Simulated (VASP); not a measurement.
# AlGa3P4 (Amm2) in VASP: single point with PBE0

Aim: the single point of AlGa3P4 with PBE0.

All numbers are computed with VASP 6.6.1; they aren't measurements. Logs are shortened: lines on timing, memory, paths and dates and some standing lists are left out, and cuts for length are marked.

## Step 1: The cell of the first run

Symmetry: Amm2, No. 38, orthorhombic system. Conventional cell: a = 3.862 Å, b = 7.721 Å, c = 10.910 Å, α = 90.00°, β = 90.00°, γ = 90.00°. Al (site symmetry mm2) has 4 P at 2.36 Å within 3.1 Å. Within 3.1 Å of Ga (site symmetry m) lie 4 P at 2.36 Å. Within 3.1 Å of Ga (site symmetry mm2) lie 4 P at 2.36 Å. Within 3.1 Å of P (site symmetry mm2) lie 2 Al at 2.36 Å and 2 Ga at 2.36 Å. P (site symmetry m) has 3 Ga at 2.36 Å and 1 Al at 2.36 Å within 3.1 Å. P (site symmetry mm2) has 4 Ga at 2.36 Å within 3.1 Å.

## Step 2: Single point, PBE0

POSCAR

```
AlGa3P4
1.0
    3.8623011466      0.0000000000      0.0000000000
    0.0000000000      3.8602667488      5.4550963236
    0.0000000000     -3.8602667488      5.4550963236
Al Ga P
1 3 4
Direct
    0.0000000000      0.0002908353      0.0002908353
    0.5000000000      0.0001822134      0.4998444590
    0.5000000000      0.4998444590      0.0001822134
    0.0000000000      0.4998093650      0.4998093650
    0.5000000000      0.1249603743      0.1249603743
    0.0000000000      0.1248942270      0.6250830397
    0.0000000000      0.6250830397      0.1248942270
    0.5000000000      0.6249354861      0.6249354861
```

INCAR.step1

```
SYSTEM = AlGa3P4
PREC     = Accurate       ! precision mode
ENCUT    = 520            ! plane-wave cutoff, eV
EDIFF    = 1E-5           ! SCF threshold, eV
ISMEAR   = 0              ! smearing method
SIGMA    = 0.01           ! smearing width, eV
LREAL    = .False.        ! projectors in reciprocal space
LASPH    = .True.         ! aspherical terms in the spheres
NELM     = 100            ! most SCF steps
ALGO     = Normal         ! electronic algorithm
ISIF     = 2              ! what is computed and relaxed
LWAVE    = .True.         ! write WAVECAR
LCHARG   = .False.        ! write CHGCAR
NBANDS   = 41             ! bands
GGA      = PE             ! functional
KPAR     = 4
```

INCAR.step2

```
SYSTEM = AlGa3P4
PREC     = Accurate       ! precision mode
ENCUT    = 520            ! plane-wave cutoff, eV
EDIFF    = 1E-6           ! SCF threshold, eV
ISMEAR   = 0              ! smearing method
SIGMA    = 0.01           ! smearing width, eV
LREAL    = .False.        ! projectors in reciprocal space
LASPH    = .True.         ! aspherical terms in the spheres
NELM     = 100            ! most SCF steps
ALGO     = Normal         ! electronic algorithm
ISIF     = 2              ! what is computed and relaxed
LWAVE    = .False.        ! write WAVECAR
LCHARG   = .False.        ! write CHGCAR
GGA      = PE             ! functional
LHFCALC  = .True.         ! exact exchange
AEXX     = 0.25           ! exact-exchange fraction
PRECFOCK = Fast         
NBANDS   = 41             ! bands
ISTART   = 1            
KPAR     = 4
```

KPOINTS

```
regular mesh
0
Gamma
  4 2 2
  0 0 0
```

Potentials or basis: VASP PAW PBE potentials, release 64 (Al, Ga_d, P).

Started as:

```bash
> cat potpaw_PBE.64/Al/POTCAR potpaw_PBE.64/Ga_d/POTCAR potpaw_PBE.64/P/POTCAR > POTCAR
> cp INCAR.step1 INCAR
> mpirun -np 4 vasp_std > vasp.out
> cp INCAR.step2 INCAR
> mpirun -np 4 vasp_std > vasp.out
```

OUTCAR:

```text
SYSTEM = AlGa3P4
   PREC = Accurate
   ENCUT = 520
   EDIFF = 1E-6
   ISMEAR = 0
   LREAL = .False.
   LASPH = .True.
   NELM = 100
   ISIF = 2
   GGA = PE
   LHFCALC = .True.
   AEXX = 0.25
   PRECFOCK = Fast
   ISTART = 1

 ion  position               nearest neighbor table
   1  0.000  0.000  0.000-   5 2.36   5 2.36   7 2.36   6 2.36
   2  0.500  0.000  0.500-   5 2.36   6 2.36   6 2.36   8 2.36
   3  0.500  0.500  0.000-   5 2.36   7 2.36   7 2.36   8 2.36
   4  0.000  0.500  0.500-   6 2.36   7 2.36   8 2.36   8 2.36
   5  0.500  0.125  0.125-   1 2.36   1 2.36   3 2.36   2 2.36
   6  0.000  0.125  0.625-   4 2.36   2 2.36   2 2.36   1 2.36
   7  0.000  0.625  0.125-   4 2.36   3 2.36   3 2.36   1 2.36
   8  0.500  0.625  0.625-   2 2.36   3 2.36   4 2.36   4 2.36

  LATTYP: Found a base centered orthorhombic cell.
 ALAT       =     7.7205334976
 B/A-ratio  =     1.4131397332
 C/A-ratio  =     0.5002635048

  Lattice vectors:

 A1 = (   0.0000000000,   3.8602667488,  -5.4550963236)
 A2 = (   0.0000000000,   3.8602667488,   5.4550963236)
 A3 = (   3.8623011466,   0.0000000000,   0.0000000000)

Analysis of symmetry for initial positions (statically):
=====================================================================
 Subroutine PRICEL returns:
 Original cell was already a primitive cell.

 Routine SETGRP: Setting up the symmetry group for a
 base centered orthorhombic supercell.

 Subroutine GETGRP returns: Found  4 space group operations
 (whereof  4 operations were pure point group operations)
 out of a pool of  8 trial point group operations.

The static configuration has the point symmetry C_2v.

Analysis of symmetry for dynamics (positions and initial velocities):
=====================================================================
 Subroutine PRICEL returns:
 Original cell was already a primitive cell.

 Routine SETGRP: Setting up the symmetry group for a
 base centered orthorhombic supercell.

 Subroutine GETGRP returns: Found  4 space group operations
 (whereof  4 operations were pure point group operations)
 out of a pool of  8 trial point group operations.

The dynamic configuration has the point symmetry C_2v.

 Subroutine INISYM returns: Found  4 space group operations
 (whereof  4 operations are pure point group operations),
 and found     1 'primitive' translations

----------------------------------------------------------------------------------------

                                     Primitive cell

  volume of cell :     162.6657

  direct lattice vectors                    reciprocal lattice vectors
     3.862301147  0.000000000  0.000000000     0.258913006  0.000000000  0.000000000
     0.000000000  3.860266749  5.455096324     0.000000000  0.129524728  0.091657410
     0.000000000 -3.860266749  5.455096324     0.000000000 -0.129524728  0.091657410

  length of vectors
     3.862301147  6.682793972  6.682793972     0.258913006  0.158674938  0.158674938

  position of ions in fractional coordinates (direct lattice)
     0.000000000  0.000290835  0.000290835
     0.500000000  0.000182213  0.499844459
     0.500000000  0.499844459  0.000182213
     0.000000000  0.499809365  0.499809365
     0.500000000  0.124960374  0.124960374
     0.000000000  0.124894227  0.625083040
     0.000000000  0.625083040  0.124894227
     0.500000000  0.624935486  0.624935486

  ion indices of the primitive-cell ions
   primitive index   ion index
                 1           1
                 2           2
                 3           3
                 4           4
                 5           5
                 6           6
                 7           7
                 8           8

----------------------------------------------------------------------------------------

 KPOINTS: regular mesh

Automatic generation of k-mesh.
 Grid dimensions read from file:
 generate k-points for:    4    2    2

 Generating k-lattice:

  Cartesian coordinates                     Fractional coordinates (reciprocal lattice)
     0.064728252  0.000000000  0.000000000     0.250000000  0.000000000  0.000000000
     0.000000000  0.064762364  0.045828705     0.000000000  0.500000000 -0.000000000
     0.000000000 -0.064762364  0.045828705     0.000000000 -0.000000000  0.500000000

  Length of vectors
     0.064728252  0.079337469  0.079337469

  Shift w.r.t. Gamma in fractional coordinates (k-lattice)
     0.000000000  0.000000000  0.000000000

 Subroutine IBZKPT returns following result:
 ===========================================

 Found      9 irreducible k-points:

 Following reciprocal coordinates:
            Coordinates               Weight
  0.000000  0.000000  0.000000      1.000000
  0.250000  0.000000  0.000000      2.000000
  0.500000  0.000000  0.000000      1.000000
  0.000000  0.500000  0.000000      2.000000
  0.250000  0.500000  0.000000      4.000000
  0.500000  0.500000  0.000000      2.000000
  0.000000  0.500000  0.500000      1.000000
  0.250000  0.500000  0.500000      2.000000
  0.500000  0.500000  0.500000      1.000000
   k-points           NKPTS =      9   k-points in BZ     NKDIM =     16   number of bands    NBANDS=     41
   number of dos      NEDOS =    301   number of ions     NIONS =      8
   total plane-waves  NPLWV =  75000
   dimension x,y,z NGX =    30 NGY =   50 NGZ =   50
   dimension x,y,z NGXF=    60 NGYF=  100 NGZF=  100
   ions per type =               1   3   4
   NGX,Y,Z   is equivalent  to a cutoff of  12.91, 12.44, 12.44 a.u.
   NGXF,Y,Z  is equivalent  to a cutoff of  25.83, 24.88, 24.88 a.u.
 SYSTEM =  AlGa3P4
   PREC   = accura    normal or accurate (medium, high low for compatibility)
   ISTART =      1    job   : 0-new  1-cont  2-samecut
   ICHARG =      0    charge: 1-file 2-atom 10-const
   ISPIN  =      1    spin polarized calculation?
   LNONCOLLINEAR =      F non collinear calculations
   LSORBIT =      F    spin-orbit coupling
   LASPH  =      T    aspherical Exc in radial PAW
   ENCUT  =  520.0 eV  38.22 Ry    6.18 a.u.   7.18 12.43 12.43*2*pi/ulx,y,z
   NELM   =    100;   NELMIN=  2; NELMDL=  0     # of ELM steps
   EDIFF  = 0.1E-05   stopping-criterion for ELM
   LREAL  =      F    real-space projection
   EDIFFG = 0.1E-04   stopping-criterion for IOM
   NSW    =      0    number of steps for IOM
   IBRION =     -1    ionic relax: 0-MD 1-quasi-New 2-CG
   NFREE  =      0    steps in history (QN), initial steepest desc. (CG)
   ISIF   =      2    stress and relaxation
   ISYM   =      3    0-nonsym 1-usesym 2-fastsym
   POTIM  = 0.5000    time-step for ionic-motion
   TEBEG  =    0.0;   TEEND  =   0.0 temperature during run
   PSTRESS=    0.0 pullay stress
   NELECT =      62.0000    total number of electrons
   NUPDOWN=      -1.0000    fix difference up-down
   EMIN   =  10.00;   EMAX   =-10.00  energy-range for DOS
   EFERMI =   0.00;   METHOD = LEGACY
   ISMEAR =     0;   SIGMA  =   0.01  broadening in eV -4-tet -1-fermi 0-gaus
   EFERMI_NEDOS =   21; number of points for ismear=-14 and -15
   IALGO  =     38    algorithm
   IMIX   =      1    mixing-type and parameters
     AMIX     =   0.40;   BMIX     =  1.00
     AMIX_MAG =   1.60;   BMIX_MAG =  1.00
  volume/ion in A,a.u.               =      20.33       137.22
  Fermi-wavevector in a.u.,A,eV,Ry     =   1.186971  2.243050 19.169250  1.408900
  Thomas-Fermi vector in A             =   2.323132
   LORBIT       =      0    0 simple, 1 ext, 2 COOP (PROOUT), +10 PAW based schemes
   GGA     = PE    functional components
   LHFCALC =     T    Hartree Fock is set to
   PRECFOCK=fast      Normal, Fast or Accurate (Low or Medium for compatibility)
   ENCUT4O =  -1.0   cutoff for four orbital integrals eV
   NKREDX  =     1    reduce k-point grid by
   NKREDY  =     1    reduce k-point grid by
   NKREDZ  =     1    reduce k-point grid by
   AEXX    =    0.2500 exact exchange contribution
   HFSCREEN=    0.0000 screening length (either q_TF or 0.3 A-1)
   HFSCREENC=   0.0000 screening length for correlation (either q_TF or 0.3 A-1)
   ENCUTFOCK=  -1.0 apply spherical cutoff to Coloumb kernel
   IVDW    =     0    specifies the selected vdW correction
   LEPSILON=     F    determine dielectric tensor
   LRPA    =     F    only Hartree local field effects (RPA)
 non-spin polarized calculation
 Gauss-broadening in eV      SIGMA  =   0.01
  energy-cutoff  :      520.00
  volume of cell :      162.67
 maximum number of plane-waves:      4420
 NGX is ok and might be reduce to    30
  NGX = 16; NGY = 28; NGZ = 28

 number of electron      62.0000022 magnetization

 Free energy of the ion-electron system (eV)
  ---------------------------------------------------
  ext. energy  EPLUGINS =         0.00000000
  ---------------------------------------------------
  free energy    TOTEN  =       -47.91778282 eV

  energy without entropy =      -47.91778282  energy(sigma->0) =      -47.91778282

 E-fermi :   3.8706     XC(G=0):  -7.6377

 val. band max:        3.7810526486   @ k =   0.0000   0.0000   0.0000
 cond. band min:       6.7706214651   @ k =   0.5000   0.5000   0.5000
 fundamental gap:      2.9895688165
 Fermi energy:         3.8706095889

 k-point     1 :       0.0000    0.0000    0.0000
  band No.  band energies     occupation
      1     -13.2719      2.00000
      2     -13.2382      2.00000
      3     -13.2298      2.00000
      4     -13.1918      2.00000
      5     -13.1866      2.00000
      6     -13.1824      2.00000
[... 33 lines left out ...]
     40      10.0589      0.00000
     41      10.1122      0.00000

 k-point     2 :       0.2500    0.0000    0.0000
  band No.  band energies     occupation
      1     -13.2635      2.00000
      2     -13.2365      2.00000
      3     -13.2357      2.00000
      4     -13.2047      2.00000
      5     -13.1823      2.00000
      6     -13.1711      2.00000
[... 297 lines left out ...]
     40      11.1443      0.00000
     41      11.3323      0.00000

 k-point     9 :       0.5000    0.5000    0.5000
  band No.  band energies     occupation
      1     -13.2762      2.00000
      2     -13.2605      2.00000
      3     -13.2413      2.00000
      4     -13.2073      2.00000
      5     -13.1783      2.00000
      6     -13.1589      2.00000
[... 33 lines left out ...]
     40      10.2566      0.00000
     41      10.2828      0.00000

------------------------ aborting loop because EDIFF is reached ----------------------------------------

  FORCE on cell =-STRESS in cart. coord.  units (eV):
  Direction    XX          YY          ZZ          XY          YZ          ZX
  --------------------------------------------------------------------------------------
  -------------------------------------------------------------------------------------
  Total        0.3370116      0.2176485     -0.4626455      0.0000000      0.0000000      0.0000000
  in kB        3.3193994      2.1437315     -4.5568326      0.0000000      0.0000000      0.0000000
  external PRESSURE =       0.3020994 kB  Pullay stress =       0.0000000 kB

 VOLUME and BASIS-vectors are now :
 -----------------------------------------------------------------------------
  energy-cutoff  :      520.00
  volume of cell :      162.67
      direct lattice vectors                 reciprocal lattice vectors
     3.862301147  0.000000000  0.000000000     0.258913006  0.000000000  0.000000000
     0.000000000  3.860266749  5.455096324     0.000000000  0.129524728  0.091657410
     0.000000000 -3.860266749  5.455096324     0.000000000 -0.129524728  0.091657410

 POSITION                                       TOTAL-FORCE (eV/Angst)
 -----------------------------------------------------------------------------------
      0.00000      0.00000      0.00317         0.000000      0.000000     -0.032093
      1.93115     -1.92883      2.72769         0.000000     -0.012417     -0.031554
      1.93115      1.92883      2.72769         0.000000      0.012417     -0.031554
      0.00000      0.00000      5.45302         0.000000      0.000000     -0.027609
      1.93115      0.00000      1.36334         0.000000      0.000000     -0.030210
      0.00000     -1.93086      4.09120         0.000000     -0.022492      0.058836
      0.00000      1.93086      4.09120         0.000000      0.022492      0.058836
      1.93115      0.00000      6.81817         0.000000      0.000000      0.035349
 -----------------------------------------------------------------------------------
    total drift:                               -0.000002     -0.000010      0.000444

  FREE ENERGIE OF THE ION-ELECTRON SYSTEM (eV)
  ---------------------------------------------------
  free  energy   TOTEN  =       -47.9177828188 eV

  energy  without entropy=      -47.9177828188  energy(sigma->0) =      -47.91778282
```

Run time: 13 min. Hardware: 4 MPI ranks of Oxide Virtual Turin-like, shared host; peak memory 0.29 GiB.

What came out:

```
Free energy            : -47.9178 eV
Pressure               : 0.0 GPa
Largest force          : 0.063 eV/Å
Band gap on the k mesh : 2.99 eV (least direct gap 3.03 eV)
```

Forces on the atoms (eV/Å):
```
Al   0.000  0.000 -0.032
Ga   0.000 -0.012 -0.032
Ga   0.000  0.012 -0.032
Ga   0.000  0.000 -0.028
P    0.000  0.000 -0.030
P    0.000 -0.022  0.059
P    0.000  0.022  0.059
P    0.000  0.000  0.035
```

Caveat: the k points lie up to 0.50 Å⁻¹ apart; the PAW data sets were made with another functional, which shifts forces and pressure a little.
